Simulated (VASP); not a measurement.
# Al3BSb2 (P-6m2) in VASP: a series of runs

Runs on Al3BSb2. Level: PBE. Tasks: single point, relaxation of cell and atoms.

Everything below comes from runs of VASP 6.6.1. Logs are shortened: lines on timing, memory, paths and dates and some standing lists are left out, and cuts for length are marked.

### Step 1. The cell of the first run

It takes space group P-6m2 (No. 187, hexagonal). The conventional cell has a = 6.021 Å, b = 6.021 Å, c = 4.442 Å, α = 90.00°, β = 90.00°, γ = 120.00°. Al (site symmetry mm2) has 4 Al at 2.86 to 3.16 Å and 4 Sb at 2.87 to 3.01 Å and 4 B at 3.74 Å within 3.8 Å. Within 2.9 Å of B (site symmetry -6m2) lie 2 Sb at 2.22 Å. Within 3.1 Å of Sb (site symmetry -6m2) lie 2 B at 2.22 Å and 6 Al at 3.01 Å. Sb (site symmetry -6m2) has 6 Al at 2.87 Å and 3 B at 3.48 Å within 3.8 Å.

The cell was built from a structure type or drawn by symmetry, and may not be a known phase.

### Step 2. Single point, PBE

The input, INCAR:

```
ALGO     = Normal         # electronic algorithm
EDIFF    = 1E-6           # SCF threshold, eV
ENCUT    = 500            # plane-wave cutoff, eV
GGA      = PE             # functional
GGA_COMPAT= F            
ISIF     = 2              # what is computed and relaxed
ISMEAR   = 0              # smearing method
LASPH    = T              # aspherical terms in the spheres
LCHARG   = F              # write CHGCAR
LREAL    = F              # projectors in reciprocal space
LWAVE    = F              # write WAVECAR
NBANDS   = 20             # bands
NELM     = 120            # most SCF steps
PREC     = Accurate       # precision mode
SIGMA    = 0.2            # smearing width, eV
```

The input, KPOINTS:

```
k-points
0
Gamma
  4 4 3
```

The input, POSCAR:

```
Al3BSb2
1.0
    6.0205294488      0.0000000000      0.0000000000
   -3.0102647244      5.2139314469      0.0000000000
    0.0000000000      0.0000000000      4.4424030126
Al B Sb
3 1 2
Direct
    0.8415429833      0.1584570167      0.0000000000
    0.8415429833      0.6830859667      0.0000000000
    0.3169140333      0.1584570167      0.0000000000
    0.3333333333      0.6666666667      0.5000000000
    0.3333333333      0.6666666667      0.0000000000
    0.6666666667      0.3333333333      0.5000000000
```

Potentials or basis: VASP PAW PBE potentials, release 64 (Al, B, Sb).

On the command line:

```bash
$ cat potpaw_PBE.64/Al/POTCAR potpaw_PBE.64/B/POTCAR potpaw_PBE.64/Sb/POTCAR > POTCAR
$ mpirun -np 1 vasp_std > vasp.out
```

OUTCAR:

```text
EDIFF = 1E-6
   ENCUT = 500
   GGA = PE
   ISIF = 2
   ISMEAR = 0
   LASPH = T
   LREAL = F
   NELM = 120
   PREC = Accurate

 ion  position               nearest neighbor table
   1  0.842  0.158  0.000-   3 2.86   2 2.86   6 2.87   6 2.87   5 3.01   5 3.01   3 3.16   2 3.16

   2  0.842  0.683  0.000-   1 2.86   3 2.86   6 2.87   6 2.87   5 3.01   5 3.01   1 3.16   3 3.16

   3  0.317  0.158  0.000-   1 2.86   2 2.86   6 2.87   6 2.87   5 3.01   5 3.01   1 3.16   2 3.16

   4  0.333  0.667  0.500-   5 2.22   5 2.22
   5  0.333  0.667  0.000-   4 2.22   4 2.22   2 3.01   2 3.01   3 3.01   1 3.01   1 3.01   3 3.01

   6  0.667  0.333  0.500-   1 2.87   1 2.87   3 2.87   3 2.87   2 2.87   2 2.87

  LATTYP: Found a hexagonal cell.
 ALAT       =     6.0205294488
 C/A-ratio  =     0.7378758048

  Lattice vectors:

 A1 = (   6.0205294488,   0.0000000000,   0.0000000000)
 A2 = (  -3.0102647244,   5.2139314469,   0.0000000000)
 A3 = (   0.0000000000,   0.0000000000,   4.4424030126)

Analysis of symmetry for initial positions (statically):
=====================================================================
 Subroutine PRICEL returns:
 Original cell was already a primitive cell.

 Routine SETGRP: Setting up the symmetry group for a
 hexagonal supercell.

 Subroutine GETGRP returns: Found 12 space group operations
 (whereof 12 operations were pure point group operations)
 out of a pool of 24 trial point group operations.

The static configuration has the point symmetry D_3h.

Analysis of symmetry for dynamics (positions and initial velocities):
=====================================================================
 Subroutine PRICEL returns:
 Original cell was already a primitive cell.

 Routine SETGRP: Setting up the symmetry group for a
 hexagonal supercell.

 Subroutine GETGRP returns: Found 12 space group operations
 (whereof 12 operations were pure point group operations)
 out of a pool of 24 trial point group operations.

The dynamic configuration has the point symmetry D_3h.

 Subroutine INISYM returns: Found 12 space group operations
 (whereof 12 operations are pure point group operations),
 and found     1 'primitive' translations

----------------------------------------------------------------------------------------

                                     Primitive cell

  volume of cell :     139.4498

  direct lattice vectors                    reciprocal lattice vectors
     6.020529449  0.000000000  0.000000000     0.166098349  0.095896926  0.000000000
    -3.010264724  5.213931447  0.000000000     0.000000000  0.191793853  0.000000000
     0.000000000  0.000000000  4.442403013     0.000000000  0.000000000  0.225103395

  length of vectors
     6.020529449  6.020529449  4.442403013     0.191793853  0.191793853  0.225103395

  position of ions in fractional coordinates (direct lattice)
     0.841542983  0.158457017  0.000000000
     0.841542983  0.683085967  0.000000000
     0.316914033  0.158457017  0.000000000
     0.333333333  0.666666667  0.500000000
     0.333333333  0.666666667  0.000000000
     0.666666667  0.333333333  0.500000000

  ion indices of the primitive-cell ions
   primitive index   ion index
                 1           1
                 2           2
                 3           3
                 4           4
                 5           5
                 6           6

----------------------------------------------------------------------------------------

 KPOINTS: k-points

Automatic generation of k-mesh.
 Grid dimensions read from file:
 generate k-points for:    4    4    3

 Generating k-lattice:

  Cartesian coordinates                     Fractional coordinates (reciprocal lattice)
     0.041524587  0.023974232  0.000000000     0.250000000  0.000000000  0.000000000
     0.000000000  0.047948463  0.000000000     0.000000000  0.250000000  0.000000000
     0.000000000  0.000000000  0.075034465     0.000000000  0.000000000  0.333333333

  Length of vectors
     0.047948463  0.047948463  0.075034465

  Shift w.r.t. Gamma in fractional coordinates (k-lattice)
     0.000000000  0.000000000  0.000000000

 Subroutine IBZKPT returns following result:
 ===========================================

 Found      8 irreducible k-points:

 Following reciprocal coordinates:
            Coordinates               Weight
  0.000000  0.000000  0.000000      1.000000
  0.250000  0.000000  0.000000      6.000000
  0.500000  0.000000  0.000000      3.000000
  0.250000  0.250000  0.000000      6.000000
  0.000000  0.000000  0.333333      2.000000
  0.250000  0.000000  0.333333     12.000000
  0.500000  0.000000  0.333333      6.000000
  0.250000  0.250000  0.333333     12.000000
   k-points           NKPTS =      8   k-points in BZ     NKDIM =      8   number of bands    NBANDS=     20
   number of dos      NEDOS =    301   number of ions     NIONS =      6
   total plane-waves  NPLWV =  73728
   dimension x,y,z NGX =    48 NGY =   48 NGZ =   32
   dimension x,y,z NGXF=    96 NGYF=   96 NGZF=   64
   ions per type =               3   1   2
   NGX,Y,Z   is equivalent  to a cutoff of  13.25, 13.25, 11.98 a.u.
   NGXF,Y,Z  is equivalent  to a cutoff of  26.51, 26.51, 23.95 a.u.
 SYSTEM =  unknown system
   PREC   = accura    normal or accurate (medium, high low for compatibility)
   ISTART =      0    job   : 0-new  1-cont  2-samecut
   ICHARG =      2    charge: 1-file 2-atom 10-const
   ISPIN  =      1    spin polarized calculation?
   LNONCOLLINEAR =      F non collinear calculations
   LSORBIT =      F    spin-orbit coupling
   LASPH  =      T    aspherical Exc in radial PAW
   ENCUT  =  500.0 eV  36.75 Ry    6.06 a.u.  10.98 10.98  8.10*2*pi/ulx,y,z
   NELM   =    120;   NELMIN=  2; NELMDL= -5     # of ELM steps
   EDIFF  = 0.1E-05   stopping-criterion for ELM
   LREAL  =      F    real-space projection
   EDIFFG = 0.1E-04   stopping-criterion for IOM
   NSW    =      0    number of steps for IOM
   IBRION =     -1    ionic relax: 0-MD 1-quasi-New 2-CG
   NFREE  =      0    steps in history (QN), initial steepest desc. (CG)
   ISIF   =      2    stress and relaxation
   ISYM   =      2    0-nonsym 1-usesym 2-fastsym
   POTIM  = 0.5000    time-step for ionic-motion
   TEBEG  =    0.0;   TEEND  =   0.0 temperature during run
   PSTRESS=    0.0 pullay stress
   NELECT =      22.0000    total number of electrons
   NUPDOWN=      -1.0000    fix difference up-down
   EMIN   =  10.00;   EMAX   =-10.00  energy-range for DOS
   EFERMI =   0.00;   METHOD = LEGACY
   ISMEAR =     0;   SIGMA  =   0.20  broadening in eV -4-tet -1-fermi 0-gaus
   EFERMI_NEDOS =   21; number of points for ismear=-14 and -15
   IALGO  =     38    algorithm
   IMIX   =      4    mixing-type and parameters
     AMIX     =   0.40;   BMIX     =  1.00
     AMIX_MAG =   1.60;   BMIX_MAG =  1.00
  volume/ion in A,a.u.               =      23.24       156.84
  Fermi-wavevector in a.u.,A,eV,Ry     =   0.884592  1.671637 10.646603  0.782503
  Thomas-Fermi vector in A             =   2.005513
   LORBIT       =      0    0 simple, 1 ext, 2 COOP (PROOUT), +10 PAW based schemes
   GGA     = PE    functional components
   LHFCALC =     F    Hartree Fock is set to
   AEXX    =    0.0000 exact exchange contribution
   IVDW    =     0    specifies the selected vdW correction
   LEPSILON=     F    determine dielectric tensor
   LRPA    =     F    only Hartree local field effects (RPA)
 non-spin polarized calculation
 Gauss-broadening in eV      SIGMA  =   0.20
  energy-cutoff  :      500.00
  volume of cell :      139.45
 maximum number of plane-waves:      3554
 NGX is ok and might be reduce to    48
   NGX = 21   NGY = 21   NGZ = 17

 number of electron      22.0000000 magnetization

 Free energy of the ion-electron system (eV)
  ---------------------------------------------------
  ext. energy  EPLUGINS =         0.00000000
  ---------------------------------------------------
  free energy    TOTEN  =       -21.89437348 eV

  energy without entropy =      -21.82512500  energy(sigma->0) =      -21.85974924

 E-fermi :   5.8978     XC(G=0):  -9.2370

 val. band max:        5.8949235880   @ k =   0.2500   0.2500   0.3333
 cond. band min:       5.9547050513   @ k =   0.5000   0.0000   0.0000
 fundamental gap:      0.0597814633
 Fermi energy:         5.8978155611

 k-point     1 :       0.0000    0.0000    0.0000
  band No.  band energies     occupation
      1      -6.1820      2.00000
      2      -3.7193      2.00000
      3       0.7094      2.00000
      4       0.8352      2.00000
      5       0.8352      2.00000
      6       0.9668      2.00000
[... 12 lines left out ...]
     19      10.6814      0.00000
     20      10.8161      0.00000

 k-point     2 :       0.2500    0.0000    0.0000
  band No.  band energies     occupation
      1      -5.9745      2.00000
      2      -4.1013      2.00000
      3      -0.3465      2.00000
      4       0.2384      2.00000
      5       1.0621      2.00000
      6       1.4561      2.00000
[... 12 lines left out ...]
     19      10.1545      0.00000
     20      10.2983      0.00000

 k-point     3 :       0.5000    0.0000    0.0000
  band No.  band energies     occupation
      1      -5.6549      2.00000
      2      -4.5774      2.00000
      3      -0.8631      2.00000
      4      -0.0681      2.00000
      5       1.1700      2.00000
      6       2.3884      2.00000
[... 12 lines left out ...]
     19       9.9247      0.00000
     20      11.0301      0.00000

 k-point     4 :       0.2500    0.2500    0.0000
  band No.  band energies     occupation
      1      -5.6652      2.00000
      2      -4.5431      2.00000
      3      -1.2829      2.00000
      4       1.0496      2.00000
      5       1.1688      2.00000
      6       1.6489      2.00000
[... 12 lines left out ...]
     19       9.7160      0.00000
     20      10.1179      0.00000

 k-point     5 :       0.0000    0.0000    0.3333
  band No.  band energies     occupation
      1      -5.5460      2.00000
      2      -3.6318      2.00000
      3      -1.5554      2.00000
      4       0.0951      2.00000
      5       1.5253      2.00000
      6       1.5253      2.00000
[... 12 lines left out ...]
     19      12.0959      0.00000
     20      12.1715      0.00000

 k-point     6 :       0.2500    0.0000    0.3333
  band No.  band energies     occupation
      1      -5.3663      2.00000
      2      -3.7483      2.00000
      3      -1.6523      2.00000
      4      -0.5020      2.00000
      5       0.7467      2.00000
      6       0.9326      2.00000
[... 12 lines left out ...]
     19      10.6374      0.00000
     20      10.9439      0.00000

 k-point     7 :       0.5000    0.0000    0.3333
  band No.  band energies     occupation
      1      -5.1176      2.00000
      2      -3.9676      2.00000
      3      -1.5805      2.00000
      4      -1.0762      2.00000
      5       0.3143      2.00000
      6       0.6278      2.00000
[... 12 lines left out ...]
     19      10.1619      0.00000
     20      10.6007      0.00000

 k-point     8 :       0.2500    0.2500    0.3333
  band No.  band energies     occupation
      1      -5.1242      2.00000
      2      -3.9470      2.00000
      3      -1.5774      2.00000
      4      -0.9544      2.00000
      5      -0.4508      2.00000
      6       2.1638      2.00000
[... 12 lines left out ...]
     19       9.8548      0.00000
     20      10.6734      0.00000

------------------------ aborting loop because EDIFF is reached ----------------------------------------

  FORCE on cell =-STRESS in cart. coord.  units (eV):
  Direction    XX          YY          ZZ          XY          YZ          ZX
  --------------------------------------------------------------------------------------
  -------------------------------------------------------------------------------------
  Total        0.1699263      0.1699263      0.3595877      0.0000000     -0.0000000      0.0000000
  in kB        1.9523303      1.9523303      4.1314021      0.0000000     -0.0000000      0.0000000
  external PRESSURE =       2.6786875 kB  Pullay stress =       0.0000000 kB

 VOLUME and BASIS-vectors are now :
 -----------------------------------------------------------------------------
  energy-cutoff  :      500.00
  volume of cell :      139.45
      direct lattice vectors                 reciprocal lattice vectors
     6.020529449  0.000000000  0.000000000     0.166098349  0.095896926  0.000000000
    -3.010264724  5.213931447  0.000000000     0.000000000  0.191793853  0.000000000
     0.000000000  0.000000000  4.442403013     0.000000000  0.000000000  0.225103395

 POSITION                                       TOTAL-FORCE (eV/Angst)
 -----------------------------------------------------------------------------------
      4.58954      0.82618      0.00000         0.007141     -0.004123     -0.000000
      3.01026      3.56156      0.00000        -0.000000      0.008245      0.000000
      1.43099      0.82618      0.00000        -0.007141     -0.004123     -0.000000
     -0.00000      3.47595      2.22120        -0.000000     -0.000000     -0.000000
     -0.00000      3.47595      0.00000         0.000000     -0.000000     -0.000000
      3.01026      1.73798      2.22120         0.000000     -0.000000     -0.000000
 -----------------------------------------------------------------------------------
    total drift:                                0.000000     -0.000000      0.000000

  FREE ENERGIE OF THE ION-ELECTRON SYSTEM (eV)
  ---------------------------------------------------
  free  energy   TOTEN  =       -21.8943734813 eV

  energy  without entropy=      -21.8251250000  energy(sigma->0) =      -21.85974924
```

It took 32 s on 1 thread of Intel Xeon 8259CL, shared host; peak memory 0.25 GiB.

What came out:

| Quantity | Value |
| --- | --- |
| Free energy | -21.8944 eV |
| Pressure | 0.3 GPa |
| Largest force | 0.008 eV/Å |
| Band gap on the k mesh | zero (bands 11 and 12 overlap by 0.04 eV) |

Forces in eV/Å, atoms in the order of the input:
```
Al   0.007 -0.004  0.000
Al   0.000  0.008  0.000
Al  -0.007 -0.004  0.000
B    0.000  0.000  0.000
Sb   0.000  0.000  0.000
Sb   0.000  0.000  0.000
```

Stress tensor (GPa, compression positive):
```
0.20 0.00 0.00
0.00 0.20 0.00
0.00 0.00 0.41
```

Levels at points of the mesh, in eV from the Fermi level:
```
           k point  band 9  band 10  band 11  band 12  band 13  band 14
(0.00, 0.00, 0.00)   -2.79    -2.39    -0.12     1.38     1.38     2.11
(0.50, 0.00, 0.00)   -2.00    -1.60    -0.86     0.06     1.10     1.31
```

Caveat: the k points lie up to 0.47 Å⁻¹ apart; semilocal functionals underestimate gaps, so a narrow gap can read as zero; spin-orbit coupling is left out, which moves the levels of the heavy elements.

[end of part 1 of 2]
